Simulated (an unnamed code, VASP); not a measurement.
**SiO2: VASP beside the unnamed code**

```
Si O
1.0
     5.10490    0.00000    0.00000
    -2.55245    4.42097    0.00000
     0.00000    0.00000    5.13791
Si O
3 6
Direct
  0.50000 0.00000 0.00000
  0.50000 0.50000 0.33333
  0.00000 0.50000 0.66667
  0.41593 0.20796 0.16667
  0.20796 0.41593 0.50000
  0.79204 0.20796 0.83333
  0.58407 0.79204 0.16667
  0.79204 0.58407 0.50000
  0.20796 0.79204 0.83333
```

Change from the starting cell: strain +0.000 along x and y, -0.080 along z, atoms carried along.

Alike in both runs: task single point; functional PBE; k mesh 6 × 6 × 4; occupations gaussian, width 0.05 eV; no spin polarisation.

```csv
,VASP,unnamed code
version,VASP 6.6.1,unnamed code
potentials or method,"VASP PAW PBE potentials, release 64 (Si, O)","scalar-relativistic, plane waves, PAW"
plane-wave cutoff (eV),520,420
valence electrons in the cell,48,48
```

The unnamed code gave:

- gap on the k mesh at the Fermi level (eV): 5.93
- least direct gap on the mesh (eV): 6.37
- pressure (GPa): 16.4
- traceless stress, the component that is largest in VASP (GPa): 2.50
- rms of the force components (eV/Å): 0.277

**Question.** Estimate VASP's values.

**Answer.** gap on the k mesh at the Fermi level (eV): 5.93; least direct gap on the mesh (eV): 6.37; pressure (GPa): 16.6; traceless stress, the component that is largest in VASP (GPa): 2.52; rms of the force components (eV/Å): 0.270.

Atom by atom the forces differ by 0.007 eV/Å (rms over components). The functional is the same, so the differences come from potentials, cutoffs and numerics.

Run times:

|  | VASP | unnamed code |
| --- | --- | --- |
| wall time | not given | 2.5 s |
| run on | 1 core | 2 threads |
| processor | Intel Xeon 6975P-C (Granite Rapids) | Intel Xeon at 2.6 GHz (Ice Lake) |
| launch command | `mpirun -np 1 vasp_std > vasp.out` | `dft run input.yaml --threads 2 --pin off --max-ram 5120MiB --backend cpu --events-out ev --progress --plain --runs-dir out` |

Each time is that of a single run on a shared host, so it is rough. A run may also have computed things that aren't shown. The unnamed code was a development build. These times show the scale of the cost.
